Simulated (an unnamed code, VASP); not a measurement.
# Two plane-wave programs on HfSi

```
CELL_PARAMETERS angstrom
6.91137 0.00000 0.00000
0.00000 3.79679 0.00000
0.00000 0.00000 5.26291
ATOMIC_POSITIONS crystal
Hf 0.17550 0.25000 0.12591
Hf 0.32450 0.75000 0.62591
Hf 0.67550 0.25000 0.37409
Hf 0.82450 0.75000 0.87409
Si 0.04302 0.25000 0.63900
Si 0.45698 0.75000 0.13900
Si 0.54302 0.25000 0.86100
Si 0.95698 0.75000 0.36100
```

Alike in both runs: functional r2SCAN; k mesh 5 × 9 × 7; occupations fermi-dirac, width 0.1 eV; no spin polarisation.

The unnamed code relaxed the structure, and its values are those at the end. VASP's run is a single point on that final structure, the one shown.

|  | VASP | unnamed code |
| --- | --- | --- |
| version | VASP 6.6.1 | unnamed code |
| potentials or method | VASP PAW PBE potentials, release 64 (Hf_pv, Si), cutoff 520 eV | PAW plane waves |
| valence electrons in the cell | 56 | 120 |

The unnamed code gave:

```
pressure (GPa)                     : -3.0
rms of the force components (eV/Å) : 0.003
```

What did VASP give for the same quantities?

Pressure (GPa): -3.4; rms of the force components (eV/Å): 0.004.

VASP's potentials were made for PBE, not for r2SCAN. The functional is the same, so the differences come from potentials, cutoffs and numerics. VASP's potentials hold 56 valence electrons a cell and the unnamed code's 120, so a difference there can come from the potentials and not from the codes. The unnamed code's warnings: stress scf threshold loose.

Neither program's run includes spin-orbit coupling.

Run times:

|  | unnamed code | VASP |
| --- | --- | --- |
| wall time | 170 s | not given |
| run on | 2 threads | 1 core |
| processor | Intel Xeon Platinum 8488C (Sapphire Rapids) | Intel Xeon 6975P-C |
| launch command | `dft run input.yaml --threads 2 --pin off --max-ram 5632MiB --backend cpu --events-out ev --progress --plain --runs-dir out` | `mpirun -np 1 vasp_std > vasp.out` |

Each run was timed once on a shared host, so it is rough. The unnamed code's time covers its whole relaxation, of 5 steps. The unnamed code was a development build.
